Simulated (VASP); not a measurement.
# GaAs (F-43m) in VASP: single point with LDA

Aim: the single point of GaAs with LDA.

Program: VASP 6.6.1. These are calculated values, not measurements. Logs are shortened: lines on timing, memory, paths and dates and some standing lists are left out, and cuts for length are marked.

**1. The cell of the first run**

Symmetry: F-43m, No. 216, cubic system. The conventional cell has a = 5.603 Å, b = 5.603 Å, c = 5.603 Å, α = 90.00°, β = 90.00°, γ = 90.00°. Ga (site symmetry -43m) has 4 As at 2.43 Å within 3.2 Å. Within 3.2 Å of As (site symmetry -43m) lie 4 Ga at 2.43 Å.

**2. Single point, LDA**

Contents of INCAR:

```
ALGO = Normal
EDIFF = 1E-7
ENCUT = 520
GGA = CA
ISIF = 2
ISMEAR = 0
KPAR = 4
LASPH = True
LCHARG = False
LREAL = Auto
LWAVE = False
NBANDS = 166
NELM = 60
PREC = Accurate
SIGMA = 0.02
```

Contents of KPOINTS:

```
Automatic mesh
0
Gamma
  4 4 4
  0.5 0.5 0.5
```

Contents of POSCAR:

```
GaAs
1.0
   -5.6033815920      5.6033815920     -5.6033815920
    5.6033815920     -5.6033815920     -5.6033815920
   -5.6033815920     -5.6033815920      5.6033815920
Ga As
16 16
Direct
    0.2500000000      0.7500000000      0.0000000000
    0.0000000000      0.7500000000      0.2500000000
    0.7500000000      0.7500000000      0.5000000000
    0.5000000000      0.5000000000      0.0000000000
    0.5000000000      0.7500000000      0.7500000000
    0.2500000000      0.5000000000      0.2500000000
    0.0000000000      0.5000000000      0.5000000000
    0.7500000000      0.2500000000      0.0000000000
    0.7500000000      0.5000000000      0.7500000000
    0.5000000000      0.2500000000      0.2500000000
    0.2500000000      0.2500000000      0.5000000000
    0.0000000000      0.0000000000      0.0000000000
    0.0000000000      0.2500000000      0.7500000000
    0.7500000000      0.0000000000      0.2500000000
    0.5000000000      0.0000000000      0.5000000000
    0.2500000000      0.0000000000      0.7500000000
    0.5000000000      0.0000000000      0.2500000000
    0.2500000000      1.0000000000      0.5000000000
    1.0000000000      1.0000000000      0.7500000000
    0.7500000000      0.7500000000      0.2500000000
    0.7500000000      1.0000000000      1.0000000000
    0.5000000000      0.7500000000      0.5000000000
    0.2500000000      0.7500000000      0.7500000000
    0.0000000000      0.5000000000      0.2500000000
    1.0000000000      0.7500000000      1.0000000000
    0.7500000000      0.5000000000      0.5000000000
    0.5000000000      0.5000000000      0.7500000000
    0.2500000000      0.2500000000      0.2500000000
    0.2500000000      0.5000000000      0.0000000000
    1.0000000000      0.2500000000      0.5000000000
    0.7500000000      0.2500000000      0.7500000000
    0.5000000000      0.2500000000      0.0000000000
```

Potentials or basis: VASP PAW LDA potentials, release 64 (Ga_d, As).

Run with:

```sh
$ cat potpaw_LDA.64/Ga_d/POTCAR potpaw_LDA.64/As/POTCAR > POTCAR
$ mpirun -np 4 vasp_std > vasp.out
```

OUTCAR:

```text
EDIFF = 1E-7
   ENCUT = 520
   GGA = CA
   ISIF = 2
   ISMEAR = 0
   LASPH = True
   LREAL = Auto
   NELM = 60
   PREC = Accurate

 ion  position               nearest neighbor table
   1  0.250  0.750  0.000-  17 2.43  23 2.43  25 2.43  29 2.43
   2  0.000  0.750  0.250-  18 2.43  20 2.43  24 2.43  25 2.43
   3  0.750  0.750  0.500-  19 2.43  20 2.43  22 2.43  26 2.43
   4  0.500  0.500  0.000-  20 2.43  27 2.43  29 2.43  32 2.43
   5  0.500  0.750  0.750-  21 2.43  22 2.43  23 2.43  27 2.43
   6  0.250  0.500  0.250-  22 2.43  24 2.43  28 2.43  29 2.43
[... 24 lines left out ...]
  31  0.750  0.250  0.750-   8 2.43   9 2.43  13 2.43  15 2.43
  32  0.500  0.250  0.000-   4 2.43   8 2.43  10 2.43  16 2.43

  LATTYP: Found a body centered cubic cell.
 ALAT       =    11.2067631840

  Lattice vectors:

 A1 = (  -5.6033815920,   5.6033815920,  -5.6033815920)
 A2 = (   5.6033815920,  -5.6033815920,  -5.6033815920)
 A3 = (  -5.6033815920,  -5.6033815920,   5.6033815920)

Analysis of symmetry for initial positions (statically):
=====================================================================
 Subroutine PRICEL returns following result:

  LATTYP: Found a face centered cubic cell.
 ALAT       =     5.6033815920

  Lattice vectors:

 A1 = (   2.8016907960,  -2.8016907960,   0.0000000000)
 A2 = (   2.8016907960,   0.0000000000,   2.8016907960)
 A3 = (   0.0000000000,  -2.8016907960,   2.8016907960)

  16 primitive cells build up your supercell.

 Routine SETGRP: Setting up the symmetry group for a
 body centered cubic supercell.

 Subroutine GETGRP returns: Found 24 space group operations
 (whereof 24 operations were pure point group operations)
 out of a pool of 48 trial point group operations.

The static configuration has the point symmetry T_d .

Analysis of symmetry for dynamics (positions and initial velocities):
=====================================================================
 Subroutine PRICEL returns following result:

  LATTYP: Found a face centered cubic cell.
 ALAT       =     5.6033815920

  Lattice vectors:

 A1 = (   2.8016907960,  -2.8016907960,   0.0000000000)
 A2 = (   2.8016907960,   0.0000000000,   2.8016907960)
 A3 = (   0.0000000000,  -2.8016907960,   2.8016907960)

  16 primitive cells build up your supercell.

 Routine SETGRP: Setting up the symmetry group for a
 body centered cubic supercell.

 Subroutine GETGRP returns: Found 24 space group operations
 (whereof 24 operations were pure point group operations)
 out of a pool of 48 trial point group operations.

The dynamic configuration has the point symmetry T_d .

 Subroutine INISYM returns: Found 24 space group operations
 (whereof 24 operations are pure point group operations),
 and found    16 'primitive' translations

----------------------------------------------------------------------------------------

                                     Primitive cell

  volume of cell :      43.9836

  direct lattice vectors                    reciprocal lattice vectors
     2.801690796 -2.801690796  0.000000000     0.178463662 -0.178463662 -0.178463662
     2.801690796  0.000000000  2.801690796     0.178463662  0.178463662  0.178463662
     0.000000000 -2.801690796  2.801690796    -0.178463662 -0.178463662  0.178463662

  length of vectors
     3.962189121  3.962189121  3.962189121     0.309108130  0.309108130  0.309108130

  position of ions in fractional coordinates (direct lattice)
     0.000000000  1.000000000  1.000000000
     0.250000000  0.250000000  0.250000000

  ion indices of the primitive-cell ions
   primitive index   ion index
                 1           1
                 2          25

----------------------------------------------------------------------------------------

 KPOINTS: Automatic mesh

Automatic generation of k-mesh.
 Grid dimensions read from file:
 generate k-points for:    4    4    4

 Generating k-lattice:

  Cartesian coordinates                     Fractional coordinates (reciprocal lattice)
    -0.022307958  0.000000000 -0.022307958     0.250000000  0.000000000  0.000000000
     0.000000000 -0.022307958 -0.022307958     0.000000000  0.250000000  0.000000000
    -0.022307958 -0.022307958  0.000000000     0.000000000  0.000000000  0.250000000

  Length of vectors
     0.031548216  0.031548216  0.031548216

  Shift w.r.t. Gamma in fractional coordinates (k-lattice)
     0.500000000  0.500000000  0.500000000

 Subroutine IBZKPT returns following result:
 ===========================================

 Found      6 irreducible k-points:

 Following reciprocal coordinates:
            Coordinates               Weight
  0.125000  0.125000  0.125000      8.000000
  0.375000  0.125000  0.125000     12.000000
 -0.125000  0.125000  0.125000      6.000000
 -0.375000  0.375000  0.125000     24.000000
 -0.375000 -0.375000  0.125000      8.000000
 -0.375000  0.375000  0.375000      6.000000
   k-points           NKPTS =      6   k-points in BZ     NKDIM =      6   number of bands    NBANDS=    166
   number of dos      NEDOS =    301   number of ions     NIONS =     32
   total plane-waves  NPLWV = 373248
   dimension x,y,z NGX =    72 NGY =   72 NGZ =   72
   dimension x,y,z NGXF=   144 NGYF=  144 NGZF=  144
   ions per type =              16  16
   NGX,Y,Z   is equivalent  to a cutoff of  12.33, 12.33, 12.33 a.u.
   NGXF,Y,Z  is equivalent  to a cutoff of  24.67, 24.67, 24.67 a.u.
 SYSTEM =  unknown system
   PREC   = accura    normal or accurate (medium, high low for compatibility)
   ISTART =      0    job   : 0-new  1-cont  2-samecut
   ICHARG =      2    charge: 1-file 2-atom 10-const
   ISPIN  =      1    spin polarized calculation?
   LNONCOLLINEAR =      F non collinear calculations
   LSORBIT =      F    spin-orbit coupling
   LASPH  =      T    aspherical Exc in radial PAW
   ENCUT  =  520.0 eV  38.22 Ry    6.18 a.u.  18.05 18.05 18.05*2*pi/ulx,y,z
   NELM   =     60;   NELMIN=  2; NELMDL= -5     # of ELM steps
   EDIFF  = 0.1E-06   stopping-criterion for ELM
   LREAL  =      T    real-space projection
   EDIFFG = 0.1E-05   stopping-criterion for IOM
   NSW    =      0    number of steps for IOM
   IBRION =     -1    ionic relax: 0-MD 1-quasi-New 2-CG
   NFREE  =      0    steps in history (QN), initial steepest desc. (CG)
   ISIF   =      2    stress and relaxation
   ISYM   =      2    0-nonsym 1-usesym 2-fastsym
   POTIM  = 0.5000    time-step for ionic-motion
   TEBEG  =    0.0;   TEEND  =   0.0 temperature during run
   PSTRESS=    0.0 pullay stress
   NELECT =     288.0000    total number of electrons
   NUPDOWN=      -1.0000    fix difference up-down
   EMIN   =  10.00;   EMAX   =-10.00  energy-range for DOS
   EFERMI =   0.00;   METHOD = LEGACY
   ISMEAR =     0;   SIGMA  =   0.02  broadening in eV -4-tet -1-fermi 0-gaus
   EFERMI_NEDOS =   21; number of points for ismear=-14 and -15
   IALGO  =     38    algorithm
   IMIX   =      4    mixing-type and parameters
     AMIX     =   0.40;   BMIX     =  1.00
     AMIX_MAG =   1.60;   BMIX_MAG =  1.00
  volume/ion in A,a.u.               =      21.99       148.41
  Fermi-wavevector in a.u.,A,eV,Ry     =   1.215445  2.296859 20.099990  1.477308
  Thomas-Fermi vector in A             =   2.350832
   LORBIT       =      0    0 simple, 1 ext, 2 COOP (PROOUT), +10 PAW based schemes
   GGA     = CA    functional components
   LHFCALC =     F    Hartree Fock is set to
   AEXX    =    0.0000 exact exchange contribution
   IVDW    =     0    specifies the selected vdW correction
   LEPSILON=     F    determine dielectric tensor
   LRPA    =     F    only Hartree local field effects (RPA)
 non-spin polarized calculation
 Gauss-broadening in eV      SIGMA  =   0.02
  energy-cutoff  :      520.00
  volume of cell :      703.74
 maximum number of plane-waves:     18989
   NGX = 37   NGY = 37   NGZ = 37

 number of electron     287.9999702 magnetization

 Free energy of the ion-electron system (eV)
  ---------------------------------------------------
  ext. energy  EPLUGINS =         0.00000000
  ---------------------------------------------------
  free energy    TOTEN  =      -154.28893085 eV

  energy without entropy =     -154.28893085  energy(sigma->0) =     -154.28893085

 E-fermi :   3.9410     XC(G=0): -10.0314

 val. band max:        3.8501230882   @ k =  -0.1250   0.1250   0.1250
 cond. band min:       5.1266736962   @ k =  -0.3750  -0.3750   0.1250
 fundamental gap:      1.2765506080
 Fermi energy:         3.9410315866

 k-point     1 :       0.1250    0.1250    0.1250
  band No.  band energies     occupation
      1     -11.0300      2.00000
      2     -11.0300      2.00000
      3     -11.0300      2.00000
      4     -11.0129      2.00000
      5     -11.0129      2.00000
      6     -11.0129      2.00000
[... 148 lines left out ...]
    155       6.6322      0.00000
    156       6.6322      0.00000

 k-point     2 :       0.3750    0.1250    0.1250
  band No.  band energies     occupation
      1     -11.0222      2.00000
      2     -11.0222      2.00000
      3     -11.0178      2.00000
      4     -11.0178      2.00000
      5     -11.0178      2.00000
      6     -11.0178      2.00000
[... 148 lines left out ...]
    155       6.3683      0.00000
    156       6.3683      0.00000

 k-point     3 :      -0.1250    0.1250    0.1250
  band No.  band energies     occupation
      1     -11.0349      2.00000
      2     -11.0349      2.00000
      3     -11.0333      2.00000
      4     -11.0084      2.00000
      5     -11.0084      2.00000
      6     -11.0084      2.00000
[... 148 lines left out ...]
    155       6.6164      0.00000
    156       6.8577      0.00000

 k-point     4 :      -0.3750    0.3750    0.1250
  band No.  band energies     occupation
      1     -11.0287      2.00000
      2     -11.0273      2.00000
      3     -11.0218      2.00000
      4     -11.0195      2.00000
      5     -11.0160      2.00000
      6     -11.0150      2.00000
[... 148 lines left out ...]
    155       6.6874      0.00000
    156       6.6874      0.00000

 k-point     5 :      -0.3750   -0.3750    0.1250
  band No.  band energies     occupation
      1     -11.0214      2.00000
      2     -11.0214      2.00000
      3     -11.0214      2.00000
      4     -11.0214      2.00000
      5     -11.0214      2.00000
      6     -11.0214      2.00000
[... 148 lines left out ...]
    155       6.9780      0.00000
    156       6.9780      0.00000

 k-point     6 :      -0.3750    0.3750    0.3750
  band No.  band energies     occupation
      1     -11.0251      2.00000
      2     -11.0251      2.00000
      3     -11.0211      2.00000
      4     -11.0211      2.00000
      5     -11.0211      2.00000
      6     -11.0211      2.00000
[... 148 lines left out ...]
    155       6.7926      0.00000
    156       7.3006      0.00000
 [bands above 156 left out]

------------------------ aborting loop because EDIFF is reached ----------------------------------------

  FORCE on cell =-STRESS in cart. coord.  units (eV):
  Direction    XX          YY          ZZ          XY          YZ          ZX
  --------------------------------------------------------------------------------------
  -------------------------------------------------------------------------------------
  Total        0.9305580      0.9305580      0.9305580      0.0000000     -0.0000000      0.0000000
  in kB        2.1185730      2.1185730      2.1185730      0.0000000     -0.0000000      0.0000000
  external PRESSURE =       2.1185730 kB  Pullay stress =       0.0000000 kB

 VOLUME and BASIS-vectors are now :
 -----------------------------------------------------------------------------
  energy-cutoff  :      520.00
  volume of cell :      703.74
      direct lattice vectors                 reciprocal lattice vectors
    -5.603381592  5.603381592 -5.603381592    -0.089231831  0.000000000 -0.089231831
     5.603381592 -5.603381592 -5.603381592     0.000000000 -0.089231831 -0.089231831
    -5.603381592 -5.603381592  5.603381592    -0.089231831 -0.089231831  0.000000000

 POSITION                                       TOTAL-FORCE (eV/Angst)
 -----------------------------------------------------------------------------------
      2.80169     -2.80169     -5.60338         0.000000      0.000000     -0.000000
      2.80169     -5.60338     -2.80169         0.000000      0.000000     -0.000000
     -2.80169     -2.80169     -5.60338         0.000000      0.000000      0.000000
      0.00000      0.00000     -5.60338         0.000000      0.000000      0.000000
     -2.80169     -5.60338     -2.80169         0.000000     -0.000000     -0.000000
      0.00000     -2.80169     -2.80169        -0.000000      0.000000     -0.000000
[... 24 lines left out ...]
     -7.00423     -1.40085     -1.40085        -0.000000     -0.000000      0.000000
     -1.40085      1.40085     -4.20254        -0.000000     -0.000000     -0.000000
 -----------------------------------------------------------------------------------
    total drift:                                0.000015      0.000015      0.000017

  FREE ENERGIE OF THE ION-ELECTRON SYSTEM (eV)
  ---------------------------------------------------
  free  energy   TOTEN  =      -154.2889308514 eV

  energy  without entropy=     -154.2889308514  energy(sigma->0) =     -154.28893085
```

It took 22 min on 4 MPI ranks of AMD EPYC, shared host; peak memory 0.86 GiB.

What came out:

* Free energy: -154.2889 eV
* Pressure: 0.2 GPa
* Band gap on the k mesh: 1.28 eV

Caveat: a shifted mesh leaves out Γ, where band edges can lie.
